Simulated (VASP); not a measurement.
Runs of VASP 6.6.1 on YN. The structure is that of space group F-43m (No. 216), or close to it. The cells are those of the table. 

```tsv
level	cell	k mesh	cutoff (eV)	smearing	gap on the mesh (eV)	pressure (GPa)
PBE	a = 3.576 Å, angles 60.0°, 2 atoms	8 × 8 × 8	600	fermi-dirac 0.02 eV	2.30	18.2
r2SCAN	a = 3.576 Å, angles 60.0°, 2 atoms	8 × 8 × 8	660	gaussian 0.01 eV	(c)	(b)
PBE	a = 3.729, b = 3.729, c = 3.706 Å, angles 60.2, 60.2, 59.6°, 2 atoms	4 × 4 × 4	600	gaussian 0.01 eV	2.06	0.6
PBE	a = 3.799 Å, angles 60.0°, 2 atoms	8 × 8 × 8	600	fermi-dirac 0.02 eV	1.91	-5.6
PBE	a = 3.725, b = 3.697, c = 3.697 Å, angles 60.5, 59.8, 59.8°, 2 atoms	4 × 4 × 4	600	gaussian 0.01 eV	2.07	(a)
r2SCAN	a = 3.725 Å, angles 60.0°, 2 atoms	8 × 8 × 8	660	gaussian 0.01 eV	2.52	0.0
PBE	a = 3.799 Å, angles 60.0°, 2 atoms	4 × 4 × 4	600	gaussian 0.01 eV	1.91	-5.7
PBE	a = 3.725, b = 3.697, c = 3.697 Å, angles 60.5, 59.8, 59.8°, 2 atoms	8 × 8 × 8	600	fermi-dirac 0.02 eV	2.07	2.3
```

Alike in all rows: task single point; potentials or basis VASP PAW PBE potentials, release 64 (Y_sv, N); no spin polarisation.

Task: Fill in the values left out.

Result: (a) 2.0; (b) 18.3; (c) 2.66.

Caveats: some runs use coarse meshes; the PAW data sets were made with another functional, which shifts forces and pressure a little (some runs).

A k mesh can miss the band edges, and the runs leave out spin-orbit coupling on Y.

Wall-clock times with 2 atoms in the input: PBE single point (6 runs), 5.2 to 17 s each; r2SCAN single point (2 runs), 38 to 44 s each. They ran on one MPI rank of Intel Xeon 6975P-C (Granite Rapids). Launch command: `mpirun -np 1 vasp_std > vasp.out`. Each time covers all that its run computed. The hosts were shared, so the times are rough.
